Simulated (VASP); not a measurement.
# Ca (Fm-3m) in VASP: a series of runs, part 2 of 2

VASP 6.6.1. Earlier steps stand in the parts before.

## Step 5: Single point, LDA

This run uses another cell than the first one, of 38.13 Å³/atom.

INCAR reads:

```
ALGO = Normal
EDIFF = 1E-6
ENCUT = 520
GGA = CA
ISIF = 2
ISMEAR = -1
LASPH = True
LCHARG = False
LREAL = False
LWAVE = False
NBANDS = 11
NELM = 60
PREC = Accurate
SIGMA = 0.08
```

KPOINTS reads:

```
k-points
0
Gamma
  13 13 13
```

POSCAR reads:

```
Ca
1.0
    0.0000000000      2.6714644531      2.6714644531
    2.6714644531      0.0000000000      2.6714644531
    2.6714644531      2.6714644531      0.0000000000
Ca
1
Direct
    0.0000000000      0.0000000000      0.0000000000
```

Potentials or basis: VASP PAW LDA potentials, release 64 (Ca_sv).

On the command line:

```bash
$ cat potpaw_LDA.64/Ca_sv/POTCAR > POTCAR
$ mpirun -np 1 vasp_std > vasp.out
```

OUTCAR:

```text
EDIFF = 1E-6
   ENCUT = 520
   GGA = CA
   ISIF = 2
   ISMEAR = -1
   LASPH = True
   LREAL = False
   NELM = 60
   PREC = Accurate

 ion  position               nearest neighbor table
   1  0.000  0.000  0.000-

  LATTYP: Found a face centered cubic cell.
 ALAT       =     5.3429289062

  Lattice vectors:

 A1 = (   0.0000000000,   2.6714644531,   2.6714644531)
 A2 = (   2.6714644531,   0.0000000000,   2.6714644531)
 A3 = (   2.6714644531,   2.6714644531,   0.0000000000)

Analysis of symmetry for initial positions (statically):
=====================================================================
 Subroutine PRICEL returns:
 Original cell was already a primitive cell.

 Routine SETGRP: Setting up the symmetry group for a
 face centered cubic supercell.

 Subroutine GETGRP returns: Found 48 space group operations
 (whereof 48 operations were pure point group operations)
 out of a pool of 48 trial point group operations.

The static configuration has the point symmetry O_h .

Analysis of symmetry for dynamics (positions and initial velocities):
=====================================================================
 Subroutine PRICEL returns:
 Original cell was already a primitive cell.

 Routine SETGRP: Setting up the symmetry group for a
 face centered cubic supercell.

 Subroutine GETGRP returns: Found 48 space group operations
 (whereof 48 operations were pure point group operations)
 out of a pool of 48 trial point group operations.

The dynamic configuration has the point symmetry O_h .

 Subroutine INISYM returns: Found 48 space group operations
 (whereof 48 operations are pure point group operations),
 and found     1 'primitive' translations

----------------------------------------------------------------------------------------

                                     Primitive cell

  volume of cell :      38.1310

  direct lattice vectors                    reciprocal lattice vectors
[... 110 lines left out ...]
   GGA     = CA    functional components
   LHFCALC =     F    Hartree Fock is set to
   AEXX    =    0.0000 exact exchange contribution
   IVDW    =     0    specifies the selected vdW correction
   LEPSILON=     F    determine dielectric tensor
   LRPA    =     F    only Hartree local field effects (RPA)
 non-spin polarized calculation
  energy-cutoff  :      520.00
  volume of cell :       38.13
 maximum number of plane-waves:      1040
   NGX = 13   NGY = 13   NGZ = 13

 number of electron      10.0000003 magnetization

 Free energy of the ion-electron system (eV)
  ---------------------------------------------------
  ext. energy  EPLUGINS =         0.00000000
  ---------------------------------------------------
  free energy    TOTEN  =        -2.21903620 eV

  energy without entropy =       -2.19248932  energy(sigma->0) =       -2.20576276

 E-fermi :   2.2058     XC(G=0):  -8.2983

 val. band max:        2.1975041722   @ k =  -0.4615   0.0769   0.0000
 cond. band min:       2.2082189863   @ k =  -0.3077   0.4615   0.1538
 fundamental gap:      0.0107148141
 Fermi energy:         2.2058185113

 k-point     1 :       0.0000    0.0000    0.0000
  band No.  band energies     occupation
      1     -39.1352      2.00000
      2     -20.3262      2.00000
      3     -20.3262      2.00000
      4     -20.3262      2.00000
      5      -2.0003      2.00000
      6       4.5418      0.00000
      7       4.5418      0.00000
      8       4.5418      0.00000
      9       5.7448      0.00000
     10       5.7448      0.00000
     11      11.8467      0.00000
[... 309 lines left out ...]
 k-point    24 :       0.4615    0.1538    0.0000
  band No.  band energies     occupation
      1     -39.1112      2.00000
      2     -20.5083      2.00000
      3     -20.3770      2.00000
      4     -20.3652      2.00000
      5       0.9121      2.00000
      6       2.5933      0.01564
      7       4.0419      0.00000
      8       4.7601      0.00000
      9       6.3664      0.00000
     10       6.5506      0.00000
     11       8.1159      0.00000

 [... further k-points ...]

------------------------ aborting loop because EDIFF is reached ----------------------------------------

  FORCE on cell =-STRESS in cart. coord.  units (eV):
  Direction    XX          YY          ZZ          XY          YZ          ZX
  --------------------------------------------------------------------------------------
  -------------------------------------------------------------------------------------
  Total       -0.0092282     -0.0092282     -0.0092282     -0.0000000      0.0000000     -0.0000000
  in kB       -0.3877483     -0.3877483     -0.3877483     -0.0000000      0.0000000     -0.0000000
  external PRESSURE =      -0.3877483 kB  Pullay stress =       0.0000000 kB

 VOLUME and BASIS-vectors are now :
 -----------------------------------------------------------------------------
  energy-cutoff  :      520.00
  volume of cell :       38.13
      direct lattice vectors                 reciprocal lattice vectors
     0.000000000  2.671464453  2.671464453    -0.187163261  0.187163261  0.187163261
     2.671464453  0.000000000  2.671464453     0.187163261 -0.187163261  0.187163261
     2.671464453  2.671464453  0.000000000     0.187163261  0.187163261 -0.187163261

 POSITION                                       TOTAL-FORCE (eV/Angst)
 -----------------------------------------------------------------------------------
      0.00000      0.00000      0.00000         0.000000      0.000000     -0.000000
 -----------------------------------------------------------------------------------
    total drift:                               -0.000000     -0.000000     -0.000000

  FREE ENERGIE OF THE ION-ELECTRON SYSTEM (eV)
  ---------------------------------------------------
  free  energy   TOTEN  =        -2.2190362021 eV

  energy  without entropy=       -2.1924893161  energy(sigma->0) =       -2.20576276
```

OSZICAR:

```text
N       E                     dE             d eps       ncg     rms          rms(c)
DAV:   1     0.677582007554E+02    0.67758E+02   -0.50771E+03  1848   0.831E+02
DAV:   2    -0.730889930793E+00   -0.68489E+02   -0.67810E+02  2013   0.211E+02
DAV:   3    -0.217239418902E+01   -0.14415E+01   -0.14247E+01  2624   0.307E+01
DAV:   4    -0.223985278548E+01   -0.67459E-01   -0.67263E-01  2420   0.503E+00
DAV:   5    -0.224111374204E+01   -0.12610E-02   -0.12608E-02  2583   0.593E-01    0.222E+00
DAV:   6    -0.222491469296E+01    0.16199E-01   -0.14500E-02  2309   0.128E+00    0.135E+00
DAV:   7    -0.221952356853E+01    0.53911E-02   -0.18916E-02  2286   0.157E+00    0.104E-01
DAV:   8    -0.221903611804E+01    0.48745E-03   -0.21463E-03  2217   0.439E-01    0.210E-02
DAV:   9    -0.221903582731E+01    0.29073E-06   -0.64820E-05  2249   0.757E-02    0.891E-03
DAV:  10    -0.221903620214E+01   -0.37483E-06   -0.58589E-06  2817   0.152E-02
   1 F= -.22190362E+01 E0= -.22057628E+01  d E =-.265469E-01
```

It took 37 s on 1 thread of Intel Xeon 8259CL, shared host; peak memory 0.16 GiB.

What came out:

* Free energy: -2.2190 eV
* Pressure: 0.0 GPa
* Band gap on the k mesh: zero (bands 5 and 6 overlap by 0.07 eV)

Levels at points of the mesh, in eV from the Fermi level:
| k point | band 1 | band 2 | band 3 | band 4 | band 5 | band 6 | band 7 | band 8 | band 9 | band 10 |
| --- | --- | --- | --- | --- | --- | --- | --- | --- | --- | --- |
| (0.00, 0.00, 0.00) | -41.34 | -22.53 | -22.53 | -22.53 | -4.21 | 2.34 | 2.34 | 2.34 | 3.54 | 3.54 |

## Step 6: Overview

| cell | k mesh | gap on the mesh (eV) | pressure (GPa) |
| --- | --- | --- | --- |
| a = 3.202 Å, angles 60.0°, 1 atom | 15 × 15 × 15 | none | 20.3 |
| a = 3.206 Å, angles 60.0°, 1 atom | 15 × 15 × 15 | none | 20.0 |
| a = 3.778 Å, angles 60.0°, 1 atom | 13 × 13 × 13 | none | 0.0 |

Alike in all rows: task single point; level LDA; potentials or basis VASP PAW LDA potentials, release 64 (Ca_sv); no spin polarisation; cutoff (eV) 520; smearing fermi-dirac 0.08 eV.

Caveats: the cell stands under pressure (at least some runs).

Absolute energies hang on the potentials; compare differences alone.

The gap in the log of VASP goes by the Fermi energy; the results here count the filled bands.